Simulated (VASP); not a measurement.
# HoO3 (Fm-3m) in VASP: notebook, part 2 of 2

VASP 6.6.1. The steps go on from the part before.

## 3. Single point, PBE

This run uses another cell than the first one, of 12.23 Å³/atom.

Input file INCAR:

```
SYSTEM = HoO3
ALGO = Normal ; EDIFF = 1E-6
ENCUT = 600 ; GGA = PE
GGA_COMPAT = .FALSE. ; ISIF = 2
ISMEAR = 0 ; LASPH = .TRUE.
LCHARG = .FALSE. ; LMAXMIX = 6
LREAL = .FALSE. ; LWAVE = .FALSE.
NBANDS = 22 ; NELM = 200
PREC = Accurate ; SIGMA = 0.1
```

Input file KPOINTS:

```
k-points
0
G
  6 6 6
  0 0 0
```

Input file POSCAR:

```
HoO3
1.0
    0.0000000000      2.9031335200      2.9031335200
    2.9031335200      0.0000000000      2.9031335200
    2.9031335200      2.9031335200      0.0000000000
Ho O
1 3
Direct
    0.0000000000      0.0000000000      0.0000000000
    0.2500000000      0.2500000000      0.2500000000
    0.7500000000      0.7500000000      0.7500000000
    0.5000000000      0.5000000000      0.5000000000
```

Potentials or basis: VASP PAW PBE potentials, release 64 (Ho_3, O), 4f in core.

Started as:

```sh
$ cat potpaw_PBE.64/Ho_3/POTCAR potpaw_PBE.64/O/POTCAR > POTCAR
$ mpirun -np 1 vasp_std > vasp.out
```

OUTCAR:

```text
SYSTEM = HoO3
   EDIFF = 1E-6
   ENCUT = 600
   GGA = PE
   ISIF = 2
   ISMEAR = 0
   LASPH = .TRUE.
   LREAL = .FALSE.
   NELM = 200
   PREC = Accurate

 ion  position               nearest neighbor table
   1  0.000  0.000  0.000-   3 2.51   3 2.51   3 2.51   2 2.51   2 2.51   2 2.51   3 2.51   2 2.51

   2  0.250  0.250  0.250-   1 2.51   1 2.51   1 2.51   1 2.51
   3  0.750  0.750  0.750-   1 2.51   1 2.51   1 2.51   1 2.51
   4  0.500  0.500  0.500-

  LATTYP: Found a face centered cubic cell.
 ALAT       =     5.8062670400

  Lattice vectors:

 A1 = (   0.0000000000,   2.9031335200,   2.9031335200)
 A2 = (   2.9031335200,   0.0000000000,   2.9031335200)
 A3 = (   2.9031335200,   2.9031335200,   0.0000000000)

Analysis of symmetry for initial positions (statically):
=====================================================================
 Subroutine PRICEL returns:
 Original cell was already a primitive cell.

 Routine SETGRP: Setting up the symmetry group for a
[... 160 lines left out ...]
  free energy    TOTEN  =       -24.16685821 eV

  energy without entropy =      -24.11647275  energy(sigma->0) =      -24.14166548

 E-fermi :   1.6530     XC(G=0): -11.1405

 val. band max:        1.6240350714   @ k =   0.5000   0.1667   0.0000
 cond. band min:       1.6541513140   @ k =  -0.1667   0.1667   0.0000
 fundamental gap:      0.0301162426
 Fermi energy:         1.6530084101

 k-point     1 :       0.0000    0.0000    0.0000
  band No.  band energies     occupation
      1     -20.4042      2.00000
      2     -20.4042      2.00000
      3     -20.4042      2.00000
      4     -16.1015      2.00000
      5     -13.9026      2.00000
      6     -13.4542      2.00000
[... 389 lines left out ...]
     21      12.8856      0.00000
     22      16.0161      0.00000

------------------------ aborting loop because EDIFF is reached ----------------------------------------

  FORCE on cell =-STRESS in cart. coord.  units (eV):
  Direction    XX          YY          ZZ          XY          YZ          ZX
  --------------------------------------------------------------------------------------
  -------------------------------------------------------------------------------------
  Total       -5.1165420     -5.1165420     -5.1165420     -0.0000000      0.0000000      0.0000000
  in kB     -167.5159256   -167.5159256   -167.5159256     -0.0000000      0.0000000      0.0000000
  external PRESSURE =    -167.5159256 kB  Pullay stress =       0.0000000 kB

 VOLUME and BASIS-vectors are now :
 -----------------------------------------------------------------------------
  energy-cutoff  :      600.00
  volume of cell :       48.94
      direct lattice vectors                 reciprocal lattice vectors
     0.000000000  2.903133520  2.903133520    -0.172227697  0.172227697  0.172227697
     2.903133520  0.000000000  2.903133520     0.172227697 -0.172227697  0.172227697
     2.903133520  2.903133520  0.000000000     0.172227697  0.172227697 -0.172227697

 POSITION                                       TOTAL-FORCE (eV/Angst)
 -----------------------------------------------------------------------------------
      0.00000      0.00000      0.00000         0.000000      0.000000     -0.000000
      1.45157      1.45157      1.45157        -0.000000     -0.000000     -0.000000
      4.35470      4.35470      4.35470         0.000000     -0.000000      0.000000
      2.90313      2.90313      2.90313         0.000000      0.000000     -0.000000
 -----------------------------------------------------------------------------------
    total drift:                                0.000000      0.000000      0.000000

  FREE ENERGIE OF THE ION-ELECTRON SYSTEM (eV)
  ---------------------------------------------------
  free  energy   TOTEN  =       -24.1668582141 eV

  energy  without entropy=      -24.1164727508  energy(sigma->0) =      -24.14166548
```

stdout:

```text
POSCAR found type information on POSCAR HoO
 POSCAR found :  2 types and       4 ions
 scaLAPACK will be used
 LDA part: xc-table for (Slater+PW92), standard interpolation
 POSCAR, INCAR and KPOINTS ok, starting setup
 FFT: planning ... GRIDC
 FFT: planning ... GRID_SOFT
 FFT: planning ... GRID
 WAVECAR not read
 entering main loop
```

It took 36 s on 1 thread of Intel Xeon Platinum 8259CL at 2.50GHz (Skylake/Cascade Lake), shared host; peak memory 0.21 GiB.

What came out:

* Free energy: -24.1669 eV
* Pressure: -16.8 GPa
* Band gap on the k mesh: zero (an odd number of electrons rules out a gap without spin polarisation)

Caveat: the cell stands under tension; spin-orbit coupling is left out, which moves the levels of the heavy elements; the 4f electrons are frozen in the core, so they carry no moment and show no levels; an odd number of electrons without spin polarisation forces a metal; a magnetic or distorted state may lie lower; the run has no spin polarisation.

## 4. Relaxation of cell and atoms, PBE

This run uses another cell than the first one, of 12.23 Å³/atom.

Input file INCAR:

```
SYSTEM = HoO3
  PREC = Accurate
  ENCUT = 600
  EDIFF = 1E-7
  ISMEAR = 0
  SIGMA = 0.1
  LREAL = .False.
  LASPH = .True.
  NELM = 200
  ALGO = Normal
  ISIF = 3
  LWAVE = .False.
  LCHARG = .False.
  GGA = PE
  IBRION = 2
  NSW = 90
  EDIFFG = -0.04
  GGA_COMPAT = .False.
  NELMIN = 4
  LMAXMIX = 6
```

Input file KPOINTS:

```
regular mesh
0
Gamma
  6 6 6
  0 0 0
```

POSCAR is that of step 3.

Started as:

```sh
$ cat potpaw_PBE.64/Ho_3/POTCAR potpaw_PBE.64/O/POTCAR > POTCAR
$ mpirun -np 1 vasp_std > vasp.out
```

It took 78 s on 1 thread of Intel Xeon Platinum 8259CL at 2.50GHz (Skylake/Cascade Lake), shared host; peak memory 0.23 GiB.

It converged, with:

```
Free energy                           : -24.5681 eV
Relaxed volume                        : 10.56 Å³/atom
Relaxed cell                          : a = 3.909 Å, b = 3.909 Å, c = 3.909 Å, α = 60.00°, β = 60.00°, γ = 60.00°
Space group after relaxing (to 0.1 Å) : Fm-3m (No. 225)
Energy gained by relaxing             : 100.3 meV/atom
Ionic steps                           : 3
Pressure after relaxing               : 0.0 GPa
Band gap on the k mesh                : zero (an odd number of electrons rules out a gap without spin polarisation)
```

Step by step:
| step | energy change (eV) | largest force (eV/Å) | pressure (GPa) | volume (Å³) |
| --- | --- | --- | --- | --- |
| 1 | 0.0000 | 0.0000 | -16.76 | 48.94 |
| 2 | -0.3598 | 0.0000 | 7.63 | 40.42 |
| 3 | -0.4012 | 0.0000 | 0.03 | 42.22 |

Final structure:
```xyz
4
Lattice="0.0000 2.7638 2.7638 2.7638 0.0000 2.7638 2.7638 2.7638 0.0000" Properties=species:S:1:pos:R:3 pbc="T T T"
Ho    0.0000    0.0000    0.0000
O     1.3819    1.3819    1.3819
O     4.1456    4.1456    4.1456
O     2.7638    2.7638    2.7638
```

Levels at points of the mesh, in eV from the Fermi level:
```
           k point  band 11  band 12  band 13  band 14  band 15  band 16
(0.00, 0.00, 0.00)    -2.73    -2.73     0.36     0.36     0.36     5.54
(0.50, 0.00, 0.00)    -1.50    -1.33    -0.41    -0.41     0.07     7.91
(0.50, 0.50, 0.00)    -1.15    -1.15    -0.37     0.32     0.32     6.89
```

Caveat: spin-orbit coupling is left out, which moves the levels of the heavy elements; the 4f electrons are frozen in the core, so they carry no moment and show no levels; an odd number of electrons without spin polarisation forces a metal; a magnetic or distorted state may lie lower; the run has no spin polarisation. With open d or f shells a metallic result of PBE can be an artefact of self-interaction; +U or a hybrid may open a gap.

## 5. Overview

| task | cell | gap on the mesh (eV) | pressure (GPa) |
| --- | --- | --- | --- |
| single point | a = 3.910 Å, angles 60.0°, 4 atoms | none | 0.0 |
| single point | a = 4.106 Å, angles 60.0°, 4 atoms | none | -16.8 |
| relaxation of cell and atoms | relaxed from a = 4.106 Å, angles 60.0°, 4 atoms | none | 0.0 |

Alike in all rows: level PBE; potentials or basis VASP PAW PBE potentials, release 64 (Ho_3, O), 4f in core; no spin polarisation; k mesh 6 × 6 × 6; cutoff (eV) 600; smearing gaussian 0.1 eV.

Caveats: spin-orbit coupling is left out, which moves the levels of the heavy elements; the 4f electrons are frozen in the core, so they carry no moment and show no levels; an odd number of electrons without spin polarisation forces a metal; a magnetic or distorted state may lie lower; the run has no spin polarisation; the cell stands under tension (at least some runs).

Absolute energies hang on the potentials; compare differences alone.

The gap in the log of VASP goes by the Fermi energy; the results here count the filled bands.